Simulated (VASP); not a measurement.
# CdS (P6_3mc) in VASP: single point with PBE

Aim: the single point of CdS with PBE.

Program: VASP 6.6.1. These are calculated values, not measurements. Logs are shortened: lines on timing, memory, paths and dates and some standing lists are left out, and cuts for length are marked.

## 1. The cell of the first run

The structure is hexagonal, space group P6_3mc (No. 186). The conventional cell has a = 4.332 Å, b = 4.332 Å, c = 7.048 Å, α = 90.00°, β = 90.00°, γ = 120.00°. Cd (site symmetry 3m) has 4 S at 2.65 Å within 3.5 Å. Within 3.5 Å of S (site symmetry 3m) lie 4 Cd at 2.65 Å.

## 2. Single point, PBE (28.64 Å³/atom)

File INCAR:

```
SYSTEM = CdS
ALGO = Normal ; EDIFF = 1E-6
ENCUT = 630 ; GGA = PE
GGA_COMPAT = .FALSE. ; ISIF = 2
ISMEAR = 0 ; LASPH = .TRUE.
LCHARG = .FALSE. ; LREAL = .FALSE.
LWAVE = .FALSE. ; NBANDS = 34
NELM = 120 ; PREC = Accurate
SIGMA = 0.02
```

File KPOINTS:

```
k-points
0
G
  6 6 4
  0 0 0
```

File POSCAR:

```
CdS
1.0
    4.3324374183      0.0000000000      0.0000000000
   -2.1662187091      3.7520008645      0.0000000000
    0.0000000000      0.0000000000      7.0483164283
Cd S
2 2
Direct
    0.3333333333      0.6666666667     -0.0008015557
    0.6666666667      0.3333333333      0.4991984443
    0.3333333333      0.6666666667      0.3758015557
    0.6666666667      0.3333333333      0.8758015557
```

Potentials or basis: VASP PAW PBE potentials, release 64 (Cd_sv_GW, S).

Started as:

```sh
$ cat potpaw_PBE.64/Cd_sv_GW/POTCAR potpaw_PBE.64/S/POTCAR > POTCAR
$ mpirun -np 1 vasp_std > vasp.out
```

OUTCAR:

```text
SYSTEM = CdS
   EDIFF = 1E-6
   ENCUT = 630
   GGA = PE
   ISIF = 2
   ISMEAR = 0
   LASPH = .TRUE.
   LREAL = .FALSE.
   NELM = 120
   PREC = Accurate

 ion  position               nearest neighbor table
   1  0.333  0.667  0.999-   4 2.65   4 2.65   4 2.65   3 2.65
   2  0.667  0.333  0.499-   3 2.65   3 2.65   3 2.65   4 2.65
   3  0.333  0.667  0.376-   2 2.65   2 2.65   2 2.65   1 2.65
   4  0.667  0.333  0.876-   1 2.65   1 2.65   1 2.65   2 2.65

  LATTYP: Found a hexagonal cell.
 ALAT       =     4.3324374183
 C/A-ratio  =     1.6268709153

  Lattice vectors:

 A1 = (   4.3324374183,   0.0000000000,   0.0000000000)
 A2 = (  -2.1662187091,   3.7520008645,   0.0000000000)
 A3 = (   0.0000000000,   0.0000000000,   7.0483164283)

Analysis of symmetry for initial positions (statically):
=====================================================================
 Subroutine PRICEL returns:
 Original cell was already a primitive cell.

 Routine SETGRP: Setting up the symmetry group for a
 hexagonal supercell.

 Subroutine GETGRP returns: Found 12 space group operations
 (whereof  6 operations were pure point group operations)
 out of a pool of 24 trial point group operations.

The static configuration has the point symmetry C_3v.
 The point group associated with its full space group is C_6v.

Analysis of symmetry for dynamics (positions and initial velocities):
=====================================================================
 Subroutine PRICEL returns:
 Original cell was already a primitive cell.

 Routine SETGRP: Setting up the symmetry group for a
 hexagonal supercell.

 Subroutine GETGRP returns: Found 12 space group operations
 (whereof  6 operations were pure point group operations)
 out of a pool of 24 trial point group operations.

The dynamic configuration has the point symmetry C_3v.
 The point group associated with its full space group is C_6v.

 Subroutine INISYM returns: Found 12 space group operations
 (whereof  6 operations are pure point group operations),
 and found     1 'primitive' translations

----------------------------------------------------------------------------------------

                                     Primitive cell

  volume of cell :     114.5726

  direct lattice vectors                    reciprocal lattice vectors
     4.332437418  0.000000000  0.000000000     0.230816952  0.133262229  0.000000000
    -2.166218709  3.752000864  0.000000000     0.000000000  0.266524459  0.000000000
     0.000000000  0.000000000  7.048316428     0.000000000  0.000000000  0.141877853

  length of vectors
     4.332437418  4.332437418  7.048316428     0.266524459  0.266524459  0.141877853

  position of ions in fractional coordinates (direct lattice)
     0.333333333  0.666666667  0.999198444
     0.666666667  0.333333333  0.499198444
     0.333333333  0.666666667  0.375801556
     0.666666667  0.333333333  0.875801556

  ion indices of the primitive-cell ions
   primitive index   ion index
                 1           1
                 2           2
                 3           3
                 4           4

----------------------------------------------------------------------------------------

 KPOINTS: k-points

Automatic generation of k-mesh.
 Grid dimensions read from file:
 generate k-points for:    6    6    4

 Generating k-lattice:

  Cartesian coordinates                     Fractional coordinates (reciprocal lattice)
     0.038469492  0.022210372  0.000000000     0.166666667 -0.000000000  0.000000000
     0.000000000  0.044420743  0.000000000     0.000000000  0.166666667  0.000000000
     0.000000000  0.000000000  0.035469463     0.000000000  0.000000000  0.250000000

  Length of vectors
     0.044420743  0.044420743  0.035469463

  Shift w.r.t. Gamma in fractional coordinates (k-lattice)
     0.000000000  0.000000000  0.000000000

 Subroutine IBZKPT returns following result:
 ===========================================

 Found     21 irreducible k-points:

 Following reciprocal coordinates:
            Coordinates               Weight
  0.000000  0.000000  0.000000      1.000000
  0.166667  0.000000  0.000000      6.000000
  0.333333 -0.000000  0.000000      6.000000
  0.500000  0.000000  0.000000      3.000000
  0.166667  0.166667  0.000000      6.000000
  0.333333  0.166667  0.000000     12.000000
[... 13 lines left out ...]
  0.333333  0.166667  0.500000     12.000000
  0.333333  0.333333  0.500000      2.000000
   k-points           NKPTS =     21   k-points in BZ     NKDIM =     21   number of bands    NBANDS=     34
   number of dos      NEDOS =    301   number of ions     NIONS =      4
   total plane-waves  NPLWV =  77760
   dimension x,y,z NGX =    36 NGY =   36 NGZ =   60
   dimension x,y,z NGXF=    72 NGYF=   72 NGZF=  120
   ions per type =               2   2
   NGX,Y,Z   is equivalent  to a cutoff of  13.81, 13.81, 14.15 a.u.
   NGXF,Y,Z  is equivalent  to a cutoff of  27.63, 27.63, 28.30 a.u.
 SYSTEM =  CdS
   PREC   = accura    normal or accurate (medium, high low for compatibility)
   ISTART =      0    job   : 0-new  1-cont  2-samecut
   ICHARG =      2    charge: 1-file 2-atom 10-const
   ISPIN  =      1    spin polarized calculation?
   LNONCOLLINEAR =      F non collinear calculations
   LSORBIT =      F    spin-orbit coupling
   LASPH  =      T    aspherical Exc in radial PAW
   ENCUT  =  630.0 eV  46.30 Ry    6.80 a.u.   8.87  8.87 14.42*2*pi/ulx,y,z
   NELM   =    120;   NELMIN=  2; NELMDL= -5     # of ELM steps
   EDIFF  = 0.1E-05   stopping-criterion for ELM
   LREAL  =      F    real-space projection
   EDIFFG = 0.1E-04   stopping-criterion for IOM
   NSW    =      0    number of steps for IOM
   IBRION =     -1    ionic relax: 0-MD 1-quasi-New 2-CG
   NFREE  =      0    steps in history (QN), initial steepest desc. (CG)
   ISIF   =      2    stress and relaxation
   ISYM   =      2    0-nonsym 1-usesym 2-fastsym
   POTIM  = 0.5000    time-step for ionic-motion
   TEBEG  =    0.0;   TEEND  =   0.0 temperature during run
   PSTRESS=    0.0 pullay stress
   NELECT =      52.0000    total number of electrons
   NUPDOWN=      -1.0000    fix difference up-down
   EMIN   =  10.00;   EMAX   =-10.00  energy-range for DOS
   EFERMI =   0.00;   METHOD = LEGACY
   ISMEAR =     0;   SIGMA  =   0.02  broadening in eV -4-tet -1-fermi 0-gaus
   EFERMI_NEDOS =   21; number of points for ismear=-14 and -15
   IALGO  =     38    algorithm
   IMIX   =      4    mixing-type and parameters
     AMIX     =   0.40;   BMIX     =  1.00
     AMIX_MAG =   1.60;   BMIX_MAG =  1.00
  volume/ion in A,a.u.               =      28.64       193.29
  Fermi-wavevector in a.u.,A,eV,Ry     =   1.258102  2.377467 21.535571  1.582820
  Thomas-Fermi vector in A             =   2.391728
   LORBIT       =      0    0 simple, 1 ext, 2 COOP (PROOUT), +10 PAW based schemes
   GGA     = PE    functional components
   LHFCALC =     F    Hartree Fock is set to
   AEXX    =    0.0000 exact exchange contribution
   IVDW    =     0    specifies the selected vdW correction
   LEPSILON=     F    determine dielectric tensor
   LRPA    =     F    only Hartree local field effects (RPA)
 non-spin polarized calculation
 Gauss-broadening in eV      SIGMA  =   0.02
  energy-cutoff  :      630.00
  volume of cell :      114.57
 maximum number of plane-waves:      4149
 NGX is ok and might be reduce to    36

 number of electron      52.0000017 magnetization

 Free energy of the ion-electron system (eV)
  ---------------------------------------------------
  ext. energy  EPLUGINS =         0.00000000
  ---------------------------------------------------
  free energy    TOTEN  =       -12.30310254 eV

  energy without entropy =      -12.30310254  energy(sigma->0) =      -12.30310254

 E-fermi :   1.7074     XC(G=0):  -8.5859

 val. band max:        1.5372139240   @ k =   0.0000   0.0000   0.0000
 cond. band min:       2.4178399135   @ k =   0.0000   0.0000   0.0000
 fundamental gap:      0.8806259894
 Fermi energy:         1.7073521298

 k-point     1 :       0.0000    0.0000    0.0000
  band No.  band energies     occupation
      1     -99.6110      2.00000
      2     -99.6110      2.00000
      3     -60.6714      2.00000
      4     -60.6712      2.00000
      5     -60.6711      2.00000
      6     -60.6711      2.00000
[... 26 lines left out ...]
     33       8.9688      0.00000
     34       8.9688      0.00000

 k-point     2 :       0.1667    0.0000    0.0000
  band No.  band energies     occupation
      1     -99.6110      2.00000
      2     -99.6110      2.00000
      3     -60.6715      2.00000
      4     -60.6713      2.00000
      5     -60.6712      2.00000
      6     -60.6712      2.00000
[... 26 lines left out ...]
     33       8.8208      0.00000
     34       9.4444      0.00000

 k-point     3 :       0.3333   -0.0000    0.0000
  band No.  band energies     occupation
      1     -99.6110      2.00000
      2     -99.6110      2.00000
      3     -60.6714      2.00000
      4     -60.6713      2.00000
      5     -60.6713      2.00000
      6     -60.6712      2.00000
[... 26 lines left out ...]
     33       9.7578      0.00000
     34       9.8744      0.00000

 k-point     4 :       0.5000    0.0000    0.0000
  band No.  band energies     occupation
      1     -99.6110      2.00000
      2     -99.6110      2.00000
      3     -60.6714      2.00000
      4     -60.6713      2.00000
      5     -60.6713      2.00000
      6     -60.6713      2.00000
[... 26 lines left out ...]
     33       9.7570      0.00000
     34      10.9784      0.00000

 k-point     5 :       0.1667    0.1667    0.0000
  band No.  band energies     occupation
      1     -99.6110      2.00000
      2     -99.6110      2.00000
      3     -60.6715      2.00000
      4     -60.6713      2.00000
      5     -60.6712      2.00000
      6     -60.6712      2.00000
[... 510 lines left out ...]
 k-point    19 :       0.1667    0.1667    0.5000
  band No.  band energies     occupation
      1     -99.6110      2.00000
      2     -99.6110      2.00000
      3     -60.6714      2.00000
      4     -60.6714      2.00000
      5     -60.6712      2.00000
      6     -60.6712      2.00000
[... 26 lines left out ...]
     33       9.3326      0.00000
     34       9.3326      0.00000

 k-point    20 :       0.3333    0.1667    0.5000
  band No.  band energies     occupation
      1     -99.6110      2.00000
      2     -99.6110      2.00000
      3     -60.6714      2.00000
      4     -60.6714      2.00000
      5     -60.6712      2.00000
      6     -60.6712      2.00000
[... 26 lines left out ...]
     33       9.7429      0.00000
     34       9.7429      0.00000

 k-point    21 :       0.3333    0.3333    0.5000
  band No.  band energies     occupation
      1     -99.6110      2.00000
      2     -99.6110      2.00000
      3     -60.6714      2.00000
      4     -60.6714      2.00000
      5     -60.6712      2.00000
      6     -60.6712      2.00000
[... 26 lines left out ...]
     33      10.5985      0.00000
     34      10.6408      0.00000

------------------------ aborting loop because EDIFF is reached ----------------------------------------

  FORCE on cell =-STRESS in cart. coord.  units (eV):
  Direction    XX          YY          ZZ          XY          YZ          ZX
  --------------------------------------------------------------------------------------
  -------------------------------------------------------------------------------------
  Total       -3.0017546     -3.0017546     -2.9913402     -0.0000000      0.0000000      0.0000000
  in kB      -41.9763954    -41.9763954    -41.8307620     -0.0000000      0.0000000      0.0000000
  external PRESSURE =     -41.9278509 kB  Pullay stress =       0.0000000 kB

 VOLUME and BASIS-vectors are now :
 -----------------------------------------------------------------------------
  energy-cutoff  :      630.00
  volume of cell :      114.57
      direct lattice vectors                 reciprocal lattice vectors
     4.332437418  0.000000000  0.000000000     0.230816952  0.133262229  0.000000000
    -2.166218709  3.752000864  0.000000000     0.000000000  0.266524459  0.000000000
     0.000000000  0.000000000  7.048316428     0.000000000  0.000000000  0.141877853

 POSITION                                       TOTAL-FORCE (eV/Angst)
 -----------------------------------------------------------------------------------
     -0.00000      2.50133      7.04267        -0.000000      0.000000     -0.004438
      2.16622      1.25067      3.51851         0.000000     -0.000000     -0.004438
     -0.00000      2.50133      2.64877         0.000000      0.000000      0.004438
      2.16622      1.25067      6.17293        -0.000000      0.000000      0.004438
 -----------------------------------------------------------------------------------
    total drift:                               -0.000001      0.000000      0.000679

  FREE ENERGIE OF THE ION-ELECTRON SYSTEM (eV)
  ---------------------------------------------------
  free  energy   TOTEN  =       -12.3031025390 eV

  energy  without entropy=      -12.3031025390  energy(sigma->0) =      -12.30310254
```

Run time: 60 s. Hardware: 1 thread of Intel Xeon 6975P-C (Granite Rapids), shared host; peak memory 0.31 GiB.

What came out:

| Quantity | Value |
| --- | --- |
| Free energy | -12.3031 eV |
| Pressure | -4.2 GPa |
| Largest force | 0.004 eV/Å |
| Band gap on the k mesh | 0.88 eV |

Forces on the atoms (eV/Å):
```
Cd   0.000  0.000 -0.004
Cd   0.000  0.000 -0.004
S    0.000  0.000  0.004
S    0.000  0.000  0.004
```

Levels at points of the mesh, in eV from the valence-band top:
| k point | band 23 | band 24 | band 25 | band 26 | band 27 | band 28 | band 29 | band 30 |
| --- | --- | --- | --- | --- | --- | --- | --- | --- |
| (0.00, 0.00, 0.00) | -0.58 | -0.03 | 0.00 | 0.00 | 0.88 | 2.58 | 6.46 | 6.46 |
| (0.50, 0.00, 0.00) | -2.07 | -1.44 | -0.98 | -0.57 | 3.37 | 3.80 | 5.14 | 5.92 |
| (0.00, 0.00, 0.50) | -0.30 | -0.30 | -0.30 | -0.30 | 2.52 | 2.52 | 6.00 | 6.00 |
| (0.50, 0.00, 0.50) | -1.03 | -1.03 | -1.03 | -1.03 | 3.34 | 3.34 | 5.27 | 5.27 |

Caveat: the cell stands under tension.
